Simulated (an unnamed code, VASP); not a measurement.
**Two plane-wave programs on AlN**

```
Al N
1.0
    -1.65675    2.86957    0.00000
     0.00000    0.00000    4.18746
     4.97025    2.86957    0.00000
Al N
4 4
Cartesian
  -0.1260 1.7870 3.1406
  3.3135 1.9130 3.1406
  1.6567 0.9565 1.0469
  3.3135 3.8261 1.0469
  0.0000 1.9130 1.0469
  3.3135 1.9130 1.0469
  1.6567 0.9565 3.1406
  3.3135 3.8261 3.1406
```

Alike in both runs: task single point; functional PBE; k mesh 8 × 6 × 4; occupations gaussian, width 0.05 eV; no spin polarisation.

|  | VASP | unnamed code |
| --- | --- | --- |
| version | VASP 6.6.1 | unnamed code |
| potentials or method | VASP PAW PBE potentials, release 64 (Al, N) | scalar-relativistic, plane waves, PAW |
| plane-wave cutoff (eV) | 520 | 420 |
| valence electrons in the cell | 32 | 32 |

```tsv
	VASP	unnamed code	unnamed code less VASP
gap on the k mesh at the Fermi level (eV)	3.11	3.10	-0.008
least direct gap on the mesh (eV)	3.11	3.10	-0.008
pressure (GPa)	1.3	1.5	+0.20
traceless stress, the component that is largest in VASP (GPa)	3.63	3.62	-0.012
rms of the force components (eV/Å)	1.135	1.135	-0.0001
```

Atom by atom the forces differ by 0.002 eV/Å (rms over components). With one functional, cell and mesh, what is left measures potentials, basis and numerics.

Run times:

|  | VASP | unnamed code |
| --- | --- | --- |
| wall time | not given | 11 s |
| run on | 1 core | 2 threads |
| processor | Intel Xeon Platinum 8124M (Skylake/Cascade Lake) | Arm Neoverse N1 |
| launch command | `mpirun -np 1 vasp_std > vasp.out` | `dft run input.yaml --threads 2 --pin off --max-ram 4096MiB --backend cpu --events-out ev --progress --plain --runs-dir out` |

Each time is that of a single run on a shared host, so it is rough. A time includes anything else that the run computed. The unnamed code was a development build. These times show the scale of the cost.
